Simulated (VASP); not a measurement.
# NaHF2 in VASP: notebook

The runs below take NaHF2 through single point, with LDA.

Everything below comes from runs of VASP 6.6.1. Logs are shortened: lines on timing, memory, paths and dates and some standing lists are left out, and cuts for length are marked.

### Step 1. The cell of the first run

The structure is trigonal, space group R-3m (No. 166). Conventional cell: a = 3.395 Å, b = 3.395 Å, c = 13.712 Å, α = 90.00°, β = 90.00°, γ = 120.00°. Na (site symmetry -3m) has 6 F at 2.27 Å and 6 H at 3.01 Å within 3.1 Å. Within 1.5 Å of H (site symmetry -3m) lie 2 F at 1.14 Å. F (site symmetry 3m) has 1 H at 1.14 Å within 1.5 Å.

### Step 2. Single point, LDA

Input file INCAR:

```
SYSTEM = NaHF2
PREC = Accurate
ENCUT = 520
EDIFF = 1E-6
ISMEAR = -1
SIGMA = 0.03
LREAL = .False.
LASPH = .True.
NELM = 80
ALGO = Normal
ISIF = 2
LWAVE = .False.
LCHARG = .False.
NBANDS = 19
```

Input file KPOINTS:

```
regular mesh
0
Gamma
  7 7 7
  0 0 0
```

Input file POSCAR:

```
NaHF2
1.0
    1.6972920983      0.9799320498      4.5708320076
   -1.6972920983      0.9799320498      4.5708320076
    0.0000000000     -1.9598640997      4.5708320076
Na H F
1 1 2
Direct
    0.0000000000      0.0000000000      0.0000000000
    0.5000000000      0.5000000000      0.5000000000
    0.5829188200      0.5829188200      0.5829188200
    0.4170811800      0.4170811800      0.4170811800
```

Potentials or basis: VASP PAW LDA potentials, release 64 (Na_pv, H, F).

On the command line:

```bash
$ cat potpaw_LDA.64/Na_pv/POTCAR potpaw_LDA.64/H/POTCAR potpaw_LDA.64/F/POTCAR > POTCAR
$ mpirun -np 1 vasp_std > vasp.out
```

OUTCAR:

```text
SYSTEM = NaHF2
   PREC = Accurate
   ENCUT = 520
   EDIFF = 1E-6
   ISMEAR = -1
   LREAL = .False.
   LASPH = .True.
   NELM = 80
   ISIF = 2

 ion  position               nearest neighbor table
   1  0.000  0.000  0.000-   3 2.27   4 2.27   3 2.27   3 2.27   4 2.27   4 2.27
   2  0.500  0.500  0.500-   3 1.14   4 1.14
   3  0.583  0.583  0.583-   2 1.14   1 2.27   1 2.27   1 2.27
   4  0.417  0.417  0.417-   2 1.14   1 2.27   1 2.27   1 2.27

  LATTYP: Found a trigonal (rhomboedric) cell.
 ALAT       =     4.9732858887
 COS(alpha) =     0.7670534280

  Lattice vectors:

 A1 = (   1.6972920983,   0.9799320498,   4.5708320076)
 A2 = (  -1.6972920983,   0.9799320498,   4.5708320076)
 A3 = (   0.0000000000,  -1.9598640997,   4.5708320076)

Analysis of symmetry for initial positions (statically):
=====================================================================
 Subroutine PRICEL returns:
 Original cell was already a primitive cell.

 Routine SETGRP: Setting up the symmetry group for a
 trigonal (rhombohedral) supercell.

 Subroutine GETGRP returns: Found 12 space group operations
 (whereof 12 operations were pure point group operations)
 out of a pool of 12 trial point group operations.

The static configuration has the point symmetry D_3d.

Analysis of symmetry for dynamics (positions and initial velocities):
=====================================================================
 Subroutine PRICEL returns:
 Original cell was already a primitive cell.

 Routine SETGRP: Setting up the symmetry group for a
 trigonal (rhombohedral) supercell.

 Subroutine GETGRP returns: Found 12 space group operations
 (whereof 12 operations were pure point group operations)
 out of a pool of 12 trial point group operations.

The dynamic configuration has the point symmetry D_3d.

 Subroutine INISYM returns: Found 12 space group operations
 (whereof 12 operations are pure point group operations),
 and found     1 'primitive' translations

----------------------------------------------------------------------------------------

                                     Primitive cell

  volume of cell :      45.6141

  direct lattice vectors                    reciprocal lattice vectors
     1.697292098  0.979932050  4.570832008     0.294586890  0.170079820  0.072926183
    -1.697292098  0.979932050  4.570832008    -0.294586890  0.170079820  0.072926183
     0.000000000 -1.959864100  4.570832008     0.000000000 -0.340159640  0.072926183

  length of vectors
     4.973285889  4.973285889  4.973285889     0.347889076  0.347889076  0.347889076

  position of ions in fractional coordinates (direct lattice)
     0.000000000  0.000000000  0.000000000
     0.500000000  0.500000000  0.500000000
     0.582918820  0.582918820  0.582918820
     0.417081180  0.417081180  0.417081180

  ion indices of the primitive-cell ions
   primitive index   ion index
                 1           1
                 2           2
                 3           3
                 4           4

----------------------------------------------------------------------------------------

 KPOINTS: regular mesh

Automatic generation of k-mesh.
 Grid dimensions read from file:
 generate k-points for:    7    7    7

 Generating k-lattice:

  Cartesian coordinates                     Fractional coordinates (reciprocal lattice)
     0.042083841  0.024297117  0.010418026     0.142857143 -0.000000000 -0.000000000
    -0.042083841  0.024297117  0.010418026    -0.000000000  0.142857143 -0.000000000
     0.000000000 -0.048594234  0.010418026     0.000000000  0.000000000  0.142857143

  Length of vectors
     0.049698439  0.049698439  0.049698439

  Shift w.r.t. Gamma in fractional coordinates (k-lattice)
     0.000000000  0.000000000  0.000000000

 Subroutine IBZKPT returns following result:
 ===========================================

 Found     44 irreducible k-points:

 Following reciprocal coordinates:
            Coordinates               Weight
  0.000000  0.000000  0.000000      1.000000
  0.142857  0.000000 -0.000000      6.000000
  0.285714 -0.000000 -0.000000      6.000000
  0.428571 -0.000000  0.000000      6.000000
  0.142857  0.142857 -0.000000      6.000000
  0.285714  0.142857 -0.000000     12.000000
[... 16 lines left out ...]
  0.285714  0.285714  0.142857      6.000000
  0.428571  0.285714  0.142857     12.000000
 [... further k-points ...]
   k-points           NKPTS =     44   k-points in BZ     NKDIM =     44   number of bands    NBANDS=     19
   number of dos      NEDOS =    301   number of ions     NIONS =      4
   total plane-waves  NPLWV =  64000
   dimension x,y,z NGX =    40 NGY =   40 NGZ =   40
   dimension x,y,z NGXF=    80 NGYF=   80 NGZF=   80
   ions per type =               1   1   2
   NGX,Y,Z   is equivalent  to a cutoff of  13.37, 13.37, 13.37 a.u.
   NGXF,Y,Z  is equivalent  to a cutoff of  26.74, 26.74, 26.74 a.u.
 SYSTEM =  NaHF2
   PREC   = accura    normal or accurate (medium, high low for compatibility)
   ISTART =      0    job   : 0-new  1-cont  2-samecut
   ICHARG =      2    charge: 1-file 2-atom 10-const
   ISPIN  =      1    spin polarized calculation?
   LNONCOLLINEAR =      F non collinear calculations
   LSORBIT =      F    spin-orbit coupling
   LASPH  =      T    aspherical Exc in radial PAW
   ENCUT  =  520.0 eV  38.22 Ry    6.18 a.u.   9.25  9.25  9.25*2*pi/ulx,y,z
   NELM   =     80;   NELMIN=  2; NELMDL= -5     # of ELM steps
   EDIFF  = 0.1E-05   stopping-criterion for ELM
   LREAL  =      F    real-space projection
   EDIFFG = 0.1E-04   stopping-criterion for IOM
   NSW    =      0    number of steps for IOM
   IBRION =     -1    ionic relax: 0-MD 1-quasi-New 2-CG
   NFREE  =      0    steps in history (QN), initial steepest desc. (CG)
   ISIF   =      2    stress and relaxation
   ISYM   =      2    0-nonsym 1-usesym 2-fastsym
   POTIM  = 0.5000    time-step for ionic-motion
   TEBEG  =    0.0;   TEEND  =   0.0 temperature during run
   PSTRESS=    0.0 pullay stress
   NELECT =      22.0000    total number of electrons
   NUPDOWN=      -1.0000    fix difference up-down
   EMIN   =  10.00;   EMAX   =-10.00  energy-range for DOS
   EFERMI =   0.00;   METHOD = LEGACY
   ISMEAR =    -1;   SIGMA  =   0.03  broadening in eV -4-tet -1-fermi 0-gaus
   EFERMI_NEDOS =   21; number of points for ismear=-14 and -15
   IALGO  =     38    algorithm
   IMIX   =      4    mixing-type and parameters
     AMIX     =   0.40;   BMIX     =  1.00
     AMIX_MAG =   1.60;   BMIX_MAG =  1.00
  volume/ion in A,a.u.               =      11.40        76.95
  Fermi-wavevector in a.u.,A,eV,Ry     =   1.283855  2.426134 22.426267  1.648284
  Thomas-Fermi vector in A             =   2.416083
   LORBIT       =      0    0 simple, 1 ext, 2 COOP (PROOUT), +10 PAW based schemes
   GGA     = CA    functional components
   LHFCALC =     F    Hartree Fock is set to
   AEXX    =    0.0000 exact exchange contribution
   IVDW    =     0    specifies the selected vdW correction
   LEPSILON=     F    determine dielectric tensor
   LRPA    =     F    only Hartree local field effects (RPA)
 non-spin polarized calculation
  energy-cutoff  :      520.00
  volume of cell :       45.61
 maximum number of plane-waves:      1262
 NGX is ok and might be reduce to    40
   NGX = 19   NGY = 19   NGZ = 19

 number of electron      22.0000003 magnetization

 Free energy of the ion-electron system (eV)
  ---------------------------------------------------
  ext. energy  EPLUGINS =         0.00000000
  ---------------------------------------------------
  free energy    TOTEN  =       -18.76905063 eV

  energy without entropy =      -18.76905063  energy(sigma->0) =      -18.76905063

 E-fermi :  -3.3586     XC(G=0):  -9.0481

 val. band max:       -4.0811137048   @ k =   0.4286   0.4286   0.4286
 cond. band min:       2.6637889052   @ k =   0.0000   0.0000   0.0000
 fundamental gap:      6.7449026100
 Fermi energy:        -3.3586353649

 k-point     1 :       0.0000    0.0000    0.0000
  band No.  band energies     occupation
      1     -24.2768      2.00000
      2     -23.2109      2.00000
      3     -22.2122      2.00000
      4     -22.2122      2.00000
      5     -21.9056      2.00000
      6      -9.1135      2.00000
[... 11 lines left out ...]
     18      17.2760      0.00000
     19      17.2760      0.00000

 k-point     2 :       0.1429    0.0000   -0.0000
  band No.  band energies     occupation
      1     -24.2821      2.00000
      2     -23.1636      2.00000
      3     -22.2167      2.00000
      4     -22.1947      2.00000
      5     -21.9535      2.00000
      6      -9.0366      2.00000
[... 11 lines left out ...]
     18      15.8314      0.00000
     19      16.8490      0.00000

 k-point     3 :       0.2857   -0.0000   -0.0000
  band No.  band energies     occupation
      1     -24.2939      2.00000
      2     -23.0404      2.00000
      3     -22.2267      2.00000
      4     -22.1665      2.00000
      5     -22.0675      2.00000
      6      -8.8579      2.00000
[... 11 lines left out ...]
     18      15.3698      0.00000
     19      16.3042      0.00000

 k-point     4 :       0.4286   -0.0000    0.0000
  band No.  band energies     occupation
      1     -24.3033      2.00000
      2     -22.9102      2.00000
      3     -22.2390      2.00000
      4     -22.2348      2.00000
      5     -22.0956      2.00000
      6      -8.7067      2.00000
[... 407 lines left out ...]
     18      15.3494      0.00000
     19      16.5641      0.00000

 k-point    23 :       0.2857    0.2857    0.1429
  band No.  band energies     occupation
      1     -24.2579      2.00000
      2     -23.1666      2.00000
      3     -22.2168      2.00000
      4     -22.1890      2.00000
      5     -22.0013      2.00000
      6      -8.7938      2.00000
[... 11 lines left out ...]
     18      15.3076      0.00000
     19      17.5812      0.00000

 k-point    24 :       0.4286    0.2857    0.1429
  band No.  band energies     occupation
      1     -24.2327      2.00000
      2     -23.1649      2.00000
      3     -22.2300      2.00000
      4     -22.1606      2.00000
      5     -22.0297      2.00000
      6      -8.6635      2.00000
[... 11 lines left out ...]
     18      15.5449      0.00000
     19      16.5081      0.00000

 [... further k-points ...]
[... 5 lines left out ...]
  --------------------------------------------------------------------------------------
  -------------------------------------------------------------------------------------
  Total       -0.4981497     -0.4981497     -0.1861401     -0.0000000      0.0000000     -0.0000000
  in kB      -17.4973154    -17.4973154     -6.5380994     -0.0000000      0.0000000     -0.0000000
  external PRESSURE =     -13.8442434 kB  Pullay stress =       0.0000000 kB

 VOLUME and BASIS-vectors are now :
 -----------------------------------------------------------------------------
  energy-cutoff  :      520.00
  volume of cell :       45.61
      direct lattice vectors                 reciprocal lattice vectors
     1.697292098  0.979932050  4.570832008     0.294586890  0.170079820  0.072926183
    -1.697292098  0.979932050  4.570832008    -0.294586890  0.170079820  0.072926183
     0.000000000 -1.959864100  4.570832008     0.000000000 -0.340159640  0.072926183

 POSITION                                       TOTAL-FORCE (eV/Angst)
 -----------------------------------------------------------------------------------
      0.00000      0.00000      0.00000        -0.000000     -0.000000      0.000000
      0.00000     -0.00000      6.85625         0.000000     -0.000000      0.000000
      0.00000     -0.00000      7.99327         0.000000     -0.000000      0.230508
      0.00000     -0.00000      5.71922         0.000000      0.000000     -0.230508
 -----------------------------------------------------------------------------------
    total drift:                                0.000000     -0.000000     -0.000000

  FREE ENERGIE OF THE ION-ELECTRON SYSTEM (eV)
  ---------------------------------------------------
  free  energy   TOTEN  =       -18.7690506348 eV

  energy  without entropy=      -18.7690506348  energy(sigma->0) =      -18.76905063
```

Run time: 58 s. Hardware: 1 thread of Intel Xeon Platinum 8488C (Sapphire Rapids), shared host; peak memory 0.2 GiB.

What came out:

- Free energy: -18.7691 eV
- Pressure: -1.4 GPa
- Largest force: 0.231 eV/Å
- Band gap on the k mesh: 6.74 eV (least direct gap 6.94 eV)

Forces on the atoms (eV/Å):
```
Na   0.000  0.000  0.000
H    0.000  0.000  0.000
F    0.000  0.000  0.231
F    0.000  0.000 -0.231
```

Levels at points of the mesh, in eV from the valence-band top:
```tsv
k point	band 8	band 9	band 10	band 11	band 12	band 13	band 14	band 15
(0.00, 0.00, 0.00)	-0.50	-0.24	-0.24	-0.20	6.74	13.05	14.25	17.57
```

### Step 3. Single point, LDA (shortest bond scaled by 1.05)

Input file INCAR:

```
SYSTEM = NaHF2
PREC     = Accurate       ! precision mode
ENCUT    = 520            ! plane-wave cutoff, eV
EDIFF    = 1E-6           ! SCF threshold, eV
ISMEAR   = -1             ! smearing method
SIGMA    = 0.03           ! smearing width, eV
LREAL    = .FALSE.        ! projectors in reciprocal space
LASPH    = .TRUE.         ! aspherical terms in the spheres
NELM     = 100            ! most SCF steps
ALGO     = Normal         ! electronic algorithm
ISIF     = 2              ! what is computed and relaxed
LWAVE    = .FALSE.        ! write WAVECAR
LCHARG   = .FALSE.        ! write CHGCAR
GGA      = CA             ! functional
NBANDS   = 19             ! bands
```

Input file KPOINTS:

```
regular mesh
0
G
  7 7 7
  0 0 0
```

Input file POSCAR:

```
NaHF2
1.0
    1.6972920983      0.9799320498      4.5708320076
   -1.6972920983      0.9799320498      4.5708320076
    0.0000000000     -1.9598640997      4.5708320076
Na H F
1 1 2
Direct
    0.0000000000      0.0000000000      0.0000000000
    0.4979270295      0.4979270295      0.4979270295
    0.5849917905      0.5849917905      0.5849917905
    0.4170811800      0.4170811800      0.4170811800
```

Potentials or basis: VASP PAW LDA potentials, release 64 (Na_pv, H, F).

On the command line:

```bash
$ cat potpaw_LDA.64/Na_pv/POTCAR potpaw_LDA.64/H/POTCAR potpaw_LDA.64/F/POTCAR > POTCAR
$ mpirun -np 1 vasp_std > vasp.out
```

Run time: 46 s. Hardware: 1 thread of Intel Xeon Platinum 8488C (Sapphire Rapids), shared host; peak memory 0.19 GiB.

The run converged. Its results:

```yaml
Free_energy: -18.7613 eV
Pressure: -2.0 GPa
Largest_force: 0.421 eV/Å
Band_gap_on_the_k_mesh: 6.67 eV (least direct gap 6.85 eV)
```

Forces in eV/Å, atoms in the order of the input:
```
Na   0.000  0.000 -0.067
H    0.000  0.000  0.421
F    0.000  0.000 -0.296
F    0.000  0.000 -0.057
```

Stress tensor (GPa, compression positive):
```
-1.50  0.00  0.00
 0.00 -1.50  0.00
 0.00  0.00 -2.85
```

Levels at points of the mesh, in eV from the valence-band top:
```tsv
k point	band 8	band 9	band 10	band 11	band 12	band 13	band 14	band 15
(0.00, 0.00, 0.00)	-0.66	-0.25	-0.18	-0.18	6.67	13.00	14.31	17.16
```

Caveat: the cell differs from its parent crystal (shortest bond scaled by 1.05). A k mesh can miss the band edges.
